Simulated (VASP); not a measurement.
# PtS2 in VASP: notebook, part 2 of 2

VASP 6.6.1. Earlier steps stand in the parts before.

### 3 Relaxation of cell and atoms, PBEsol

This run uses another cell than the first one.

The input, INCAR:

```
SYSTEM = PtS2
  PREC = Accurate
  ENCUT = 500
  EDIFF = 1E-7
  ISMEAR = -1
  SIGMA = 0.02
  LREAL = .False.
  LASPH = .True.
  NELM = 120
  ALGO = Normal
  ISIF = 3
  LWAVE = .False.
  LCHARG = .False.
  LDIPOL = .True.
  IDIPOL = 3
  DIPOL = 0.5 0.5 0.303
  GGA = PS
  IBRION = 2
  NSW = 80
  EDIFFG = -0.005
  GGA_COMPAT = .False.
  NELMIN = 4
  NELMDL = -8
  LATTICE_CONSTRAINTS = .TRUE. .TRUE. .FALSE.
```

The input, KPOINTS:

```
regular mesh
0
Gamma
  12 12 1
  0 0 0
```

The input, POSCAR:

```
PtS2
1.0
    3.5754545132      0.0000000000      0.0000000000
   -1.7877272566      3.0964344385      0.0000000000
    0.0000000000      0.0000000000     29.6849614792
Pt S
1 2
Direct
    0.0000000000      0.0000000000      0.3031838194
    0.3333333333      0.6666666667      0.3445564018
    0.6666666667      0.3333333333      0.2618112370
```

Potentials or basis: VASP PAW PBE potentials, release 64 (Pt, S).

Command:

```sh
$ cat potpaw_PBE.64/Pt/POTCAR potpaw_PBE.64/S/POTCAR > POTCAR
$ mpirun -np 1 vasp_std > vasp.out
```

OUTCAR:

```text
SYSTEM = PtS2
   PREC = Accurate
   ENCUT = 500
   EDIFF = 1E-7
   ISMEAR = -1
   LREAL = .False.
   LASPH = .True.
   NELM = 120
   ISIF = 3
   GGA = PS
   IBRION = 2
   NSW = 80
   EDIFFG = -0.005
   NELMIN = 4
   NELMDL = -8

 ion  position               nearest neighbor table
   1  0.000  0.000  0.303-   3 2.40   2 2.40   3 2.40   2 2.40   3 2.40   2 2.40
   2  0.333  0.667  0.345-   1 2.40   1 2.40   1 2.40
   3  0.667  0.333  0.262-   1 2.40   1 2.40   1 2.40

  LATTYP: Found a hexagonal cell.
 ALAT       =     3.5754545132
 C/A-ratio  =     8.3024301860

  Lattice vectors:

 A1 = (   3.5754545132,   0.0000000000,   0.0000000000)
 A2 = (  -1.7877272566,   3.0964344385,   0.0000000000)
 A3 = (   0.0000000000,   0.0000000000,  29.6849614792)

Analysis of symmetry for initial positions (statically):
=====================================================================
 Subroutine PRICEL returns:
 Original cell was already a primitive cell.

 Routine SETGRP: Setting up the symmetry group for a
 hexagonal supercell.

 Subroutine GETGRP returns: Found 12 space group operations
 (whereof  6 operations were pure point group operations)
 out of a pool of 24 trial point group operations.

The static configuration has the point symmetry C_3v.
[... 424 lines left out ...]

 Free energy of the ion-electron system (eV)
  ---------------------------------------------------
  ext. energy  EPLUGINS =         0.00000000
  ---------------------------------------------------
  free energy    TOTEN  =       -16.93996519 eV

  energy without entropy =      -16.93996519  energy(sigma->0) =      -16.93996519

 E-fermi :  -3.7726     XC(G=0):  -2.2135

 val. band max:       -4.2506015454   @ k =   0.1667   0.1667   0.0000
 cond. band min:      -2.4495212202   @ k =   0.2500  -0.0000   0.0000
 fundamental gap:      1.8010803252
 Fermi energy:        -3.7726425464

 k-point     1 :       0.0000    0.0000    0.0000
  band No.  band energies     occupation
      1     -18.4921      2.00000
      2     -16.1021      2.00000
      3     -10.0416      2.00000
      4     -10.0416      2.00000
      5      -9.6502      2.00000
      6      -7.2639      2.00000
      7      -7.2639      2.00000
      8      -5.0596      2.00000
      9      -4.9729      2.00000
     10      -4.5270      2.00000
     11      -4.5270      2.00000
     12      -0.9221      0.00000
     13      -0.9221      0.00000
     14       1.2533      0.00000
[... 313 lines left out ...]
      4      -9.6320      2.00000
      5      -9.6320      2.00000
      6      -7.8097      2.00000
      7      -7.8097      2.00000
      8      -6.8418      2.00000
      9      -6.6128      2.00000
     10      -4.9929      2.00000
     11      -4.9929      2.00000
     12      -2.0627      0.00000
     13      -2.0627      0.00000
     14       2.7420      0.00000
     15       4.7961      0.00000

------------------------ aborting loop because EDIFF is reached ----------------------------------------

 vacuum level on the upper side and lower side of the slab       (xc-potential included)        -0.015        -0.014

  FORCE on cell =-STRESS in cart. coord.  units (eV):
  Direction    XX          YY          ZZ          XY          YZ          ZX
  --------------------------------------------------------------------------------------
  -------------------------------------------------------------------------------------
  Total       -0.0008566     -0.0008566     -0.0369308     -0.0000000     -0.0000000     -0.0000000
  in kB       -0.0042800     -0.0042800     -0.1845167     -0.0000000     -0.0000000     -0.0000000
  external PRESSURE =      -0.0643589 kB  Pullay stress =       0.0000000 kB
[... 18 lines left out ...]
  FREE ENERGIE OF THE ION-ELECTRON SYSTEM (eV)
  ---------------------------------------------------
  free  energy   TOTEN  =       -16.9399651894 eV

  energy  without entropy=      -16.9399651894  energy(sigma->0) =      -16.93996519

 reached required accuracy - stopping structural energy minimisation

 vacuum level on the upper side and lower side of the slab         2.068         2.068
```

CONTCAR:

```text
PtS2
   1.00000000000000
     3.5318191276151443   -0.0000000000000000    0.0000000000000000
    -1.7659095638075721    3.0586450860798400    0.0000000000000000
     0.0000000000000000    0.0000000000000000   29.6849614791999983
  Pt              S
     1     2
Direct
     0.0000000000000000    0.0000000000000000    0.3031838193999974
     0.3333333332999970    0.6666666667000030    0.3442035422186447
     0.6666666667000030    0.3333333332999970    0.2621640965813571

  0.00000000E+00  0.00000000E+00  0.00000000E+00
  0.00000000E+00  0.00000000E+00  0.00000000E+00
  0.00000000E+00  0.00000000E+00  0.00000000E+00
```

Run time: 7.8 min. Hardware: 1 thread of AMD EPYC 9R45 (Zen 5), shared host; peak memory 0.46 GiB.

Results:

```yaml
Free_energy: -16.9400 eV
Relaxed_cell: a = 3.532 Å, b = 3.532 Å, c = 29.685 Å, α = 90.00°, β = 90.00°, γ = 120.00°
Space_group_after_relaxing_to_0.1_Å: P-3m1 (No. 164)
Energy_gained_by_relaxing: 9.3 meV/atom
Ionic_steps: 8
Band_gap_on_the_k_mesh: 1.80 eV (least direct gap 1.96 eV)
```

Forces on the atoms (eV/Å):
```
Pt   0.000  0.000  0.000
S    0.000  0.000 -0.002
S    0.000  0.000  0.002
```

Step by step:
```tsv
step	energy change (eV)	largest force (eV/Å)	pressure (GPa)	volume (Å³)
1	0.0000	0.4513	-0.79	328.65
2	0.0304	0.7004	1.29	309.39
3	-0.0279	0.0155	-0.02	320.55
4	-0.0279	0.0062	0.00	320.39
5	-0.0279	0.0129	-0.02	320.62
6	-0.0279	0.0116	-0.01	320.57
7	-0.0280	0.0058	-0.01	320.64
8	-0.0280	0.0024	-0.01	320.67
```

Final structure:
```
CELL_PARAMETERS angstrom
3.53182 0.00000 0.00000
-1.76591 3.05865 0.00000
0.00000 0.00000 29.68496
ATOMIC_POSITIONS crystal
Pt 0.00000 0.00000 0.30318
S 0.33333 0.66667 0.34420
S 0.66667 0.33333 0.26216
```

Caveat: the relaxation moved the vacuum too, so the length across it says nothing of the material; the PAW data sets were made with another functional, which shifts forces and pressure a little; spin-orbit coupling is left out, which moves the levels of the heavy elements.

### 4 Relaxation of cell and atoms, LDA

This run uses another cell than the first one.

The input, INCAR:

```
SYSTEM = PtS2
ALGO = Normal ; DIPOL = 0.5 0.5 0.303
EDIFF = 1E-7 ; EDIFFG = -0.005
ENCUT = 500 ; GGA = CA
GGA_COMPAT = .FALSE. ; IBRION = 2
IDIPOL = 3 ; ISIF = 3
ISMEAR = -1 ; LASPH = .TRUE.
LATTICE_CONSTRAINTS = .TRUE. .TRUE. .FALSE. ; LCHARG = .FALSE.
LDIPOL = .TRUE. ; LREAL = .FALSE.
LWAVE = .FALSE. ; NELM = 120
NELMDL = -8 ; NELMIN = 4
NSW = 80 ; PREC = Accurate
SIGMA = 0.02
```

The input, KPOINTS:

```
k-points
0
G
  12 12 1
  0 0 0
```

POSCAR is that of step 3.

Potentials or basis: VASP PAW LDA potentials, release 64 (Pt, S).

Command:

```sh
$ cat potpaw_LDA.64/Pt/POTCAR potpaw_LDA.64/S/POTCAR > POTCAR
$ mpirun -np 1 vasp_std > vasp.out
```

Run time: 6.6 min. Hardware: 1 thread of AMD EPYC 9R45 (Zen 5), shared host; peak memory 0.36 GiB.

The run converged. Its results:

```yaml
Free_energy: -17.9906 eV
Relaxed_cell: a = 3.511 Å, b = 3.511 Å, c = 29.685 Å, α = 90.00°, β = 90.00°, γ = 120.00°
Space_group_after_relaxing_to_0.1_Å: P-3m1 (No. 164)
Energy_gained_by_relaxing: 20.1 meV/atom
Ionic_steps: 6
Band_gap_on_the_k_mesh: 1.78 eV (least direct gap 1.95 eV)
```

Step by step:
```
step  energy change (eV)  largest force (eV/Å)  pressure (GPa)  volume (Å³)
   1              0.0000                0.6598           -1.15       328.65
   2              0.0771                1.1399            2.11       300.52
   3             -0.0602                0.0229           -0.03       316.98
   4             -0.0602                0.0090            0.00       316.75
   5             -0.0602                0.0055            0.00       316.82
   6             -0.0602                0.0010            0.00       316.96
```

Final structure:
```xyz
3
Lattice="3.5113 0.0000 0.0000 -1.7556 3.0409 0.0000 0.0000 0.0000 29.6850" Properties=species:S:1:pos:R:3 pbc="T T T"
Pt    1.7556    3.0409    9.0000
S     0.0000    2.0272   10.2134
S     1.7556    1.0136    7.7866
```

Levels at points of the mesh, in eV from the valence-band top:
```tsv
k point	band 8	band 9	band 10	band 11	band 12	band 13	band 14	band 15
(0.00, 0.00, 0.00)	-0.80	-0.78	-0.27	-0.27	3.38	3.38	5.50	5.71
(0.50, 0.00, 0.00)	-2.26	-2.12	-1.76	-1.48	2.97	3.13	5.51	6.58
```

Caveat: the relaxation moved the vacuum too, so the length across it says nothing of the material; spin-orbit coupling is left out, which moves the levels of the heavy elements.

### 5 Summary

| level | potentials or basis | cell | gap on the mesh (eV) | relaxed volume (Å³/atom) |
| --- | --- | --- | --- | --- |
| PBE | VASP PAW PBE potentials, release 64 (Pt, S) | relaxed from a = 3.621, b = 3.621, c = 18.000 Å, angles 90.0, 90.0, 120.0°, 3 atoms, atomic positions A | 1.78 | 66.25 |
| PBEsol | VASP PAW PBE potentials, release 64 (Pt, S) | relaxed from a = 3.575, b = 3.575, c = 29.685 Å, angles 90.0, 90.0, 120.0°, 3 atoms, atomic positions B | 1.80 | 106.89 |
| LDA | VASP PAW LDA potentials, release 64 (Pt, S) | relaxed from a = 3.575, b = 3.575, c = 29.685 Å, angles 90.0, 90.0, 120.0°, 3 atoms, atomic positions B | 1.78 | 105.65 |

Alike in all rows: task relaxation of cell and atoms; no spin polarisation; k mesh 12 × 12 × 1; cutoff (eV) 500; smearing fermi-dirac 0.02 eV.

Caveats: the relaxation moved the vacuum too, so the length across it says nothing of the material; spin-orbit coupling is left out, which moves the levels of the heavy elements; the PAW data sets were made with another functional, which shifts forces and pressure a little (at least some runs).

Total energies depend on the potentials used, so only differences within one code and one set of settings carry meaning.
